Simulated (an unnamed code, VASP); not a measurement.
# One calculation of SiC, two programs

```
Si C
1.0
     0.00000    2.17814    2.17814
     2.17814    0.00000    2.17814
     2.17814    2.17814    0.00000
Si C
1 1
Direct
  0.00000 0.00000 0.00000
  0.25000 0.25000 0.25000
```

Alike in both runs: functional r2SCAN; k mesh 10 × 10 × 10; no spin polarisation.

The unnamed code relaxed the structure, and its values are those at the end. VASP's run is a single point on that final structure, the one shown.

```csv
,VASP,unnamed code
version,VASP 6.6.1,unnamed code
potentials or method,"VASP PAW PBE potentials, release 64 (Si, C)","scalar-relativistic, plane waves, PAW"
plane-wave cutoff (eV),660,560
occupations,"gaussian, width 0.01 eV",fixed
valence electrons in the cell,8,8
```

```tsv
	VASP	unnamed code	unnamed code less VASP
gap on the k mesh at the Fermi level (eV)	1.73	1.71	-0.013
least direct gap on the mesh (eV)	5.06	5.05	-0.014
pressure (GPa)	-0.4	0.0	+0.38
```

VASP's potentials were made for PBE, not for r2SCAN.

Cost of the runs:

|  | unnamed code | VASP |
| --- | --- | --- |
| wall time | 5.6 s | not given |
| run on | 4 threads | 1 core |
| processor | Intel Xeon Platinum 8259CL (Skylake/Cascade Lake) | Intel Xeon 8259CL |
| launch command | `dft run input.yaml --threads 4 --pin off --max-ram 8192MiB --backend cpu --events-out ev --progress --plain --runs-dir out` | `mpirun -np 1 vasp_std > vasp.out` |

Each time is that of a single run on a shared host, so it is rough. The unnamed code's time covers its whole relaxation, of 4 steps. The unnamed code was a development build. These times show the scale of the cost.
